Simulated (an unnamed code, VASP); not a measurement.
## In2O3 in VASP and in the unnamed code

```
CELL_PARAMETERS angstrom
-5.05850 5.05850 5.05850
5.05850 -5.05850 5.05850
5.05850 5.05850 -5.05850
ATOMIC_POSITIONS crystal
In 0.50000 0.50000 0.50000
In 0.50000 0.00000 0.00000
In 0.00000 0.50000 0.00000
In 0.00000 0.00000 0.50000
In 0.25000 0.71629 0.46629
In 0.75000 0.78371 0.03371
In 0.46629 0.25000 0.71629
In 0.03371 0.75000 0.78371
In 0.71629 0.46629 0.25000
In 0.78371 0.03371 0.75000
In 0.75000 0.28371 0.53371
In 0.25000 0.21629 0.96629
In 0.53371 0.75000 0.28371
In 0.96629 0.25000 0.21629
In 0.28371 0.53371 0.75000
In 0.21629 0.96629 0.25000
O 0.53654 0.77193 0.54398
O 0.72796 0.99256 0.95602
O 0.96346 0.50744 0.23539
O 0.77204 0.72807 0.26461
O 0.54398 0.53654 0.77193
O 0.95602 0.72796 0.99256
O 0.23539 0.96346 0.50744
O 0.26461 0.77204 0.72807
O 0.77193 0.54398 0.53654
O 0.99256 0.95602 0.72796
O 0.50744 0.23539 0.96346
O 0.72807 0.26461 0.77204
O 0.46346 0.22807 0.45602
O 0.27204 0.00744 0.04398
O 0.03654 0.49256 0.76461
O 0.22796 0.27193 0.73539
O 0.45602 0.46346 0.22807
O 0.04398 0.27204 0.00744
O 0.76461 0.03654 0.49256
O 0.73539 0.22796 0.27193
O 0.22807 0.45602 0.46346
O 0.00744 0.04398 0.27204
O 0.49256 0.76461 0.03654
O 0.27193 0.73539 0.22796
```

Alike in both runs: functional LDA; k mesh 2 × 2 × 2; no spin polarisation.

The unnamed code relaxed the structure, and its values are those at the end. VASP's run is a single point on that final structure, the one shown.

|  | VASP | unnamed code |
| --- | --- | --- |
| version | VASP 6.6.1 | unnamed code |
| potentials or method | VASP PAW LDA potentials, release 64 (In_d, O) | scalar-relativistic, plane waves, PAW |
| plane-wave cutoff (eV) | 520 | 420 |
| occupations | gaussian, width 0.01 eV | fixed |
| valence electrons in the cell | 352 | 352 |

VASP gave:

| Quantity | Value |
| --- | --- |
| pressure (GPa) | -2.1 |
| rms of the force components (eV/Å) | 0.006 |

Which values does the unnamed code return?

Pressure (GPa): -2.8; rms of the force components (eV/Å): 0.000.

LDA's correlation is that of Perdew and Zunger in VASP and of Perdew and Wang (1992) in the unnamed code. The unnamed code's warnings: stress scf threshold loose.

The k mesh is coarse, so the values compare programs but aren't converged.

Time and hardware:

|  | VASP | unnamed code |
| --- | --- | --- |
| wall time | not given | 17 s |
| run on | 1 core | 16 threads |
| processor | Intel Xeon 8259CL | Arm Neoverse N1 |
| launch command | `mpirun -np 1 vasp_std > vasp.out` | `dft run input.yaml --threads 16 --pin off --max-ram 36864MiB --backend cpu --events-out ev --progress --plain --runs-dir out` |

Each run was timed once on a shared host, so it is rough. The unnamed code's time covers its whole relaxation, of 6 steps. The unnamed code was a development build. These times show the scale of the cost.
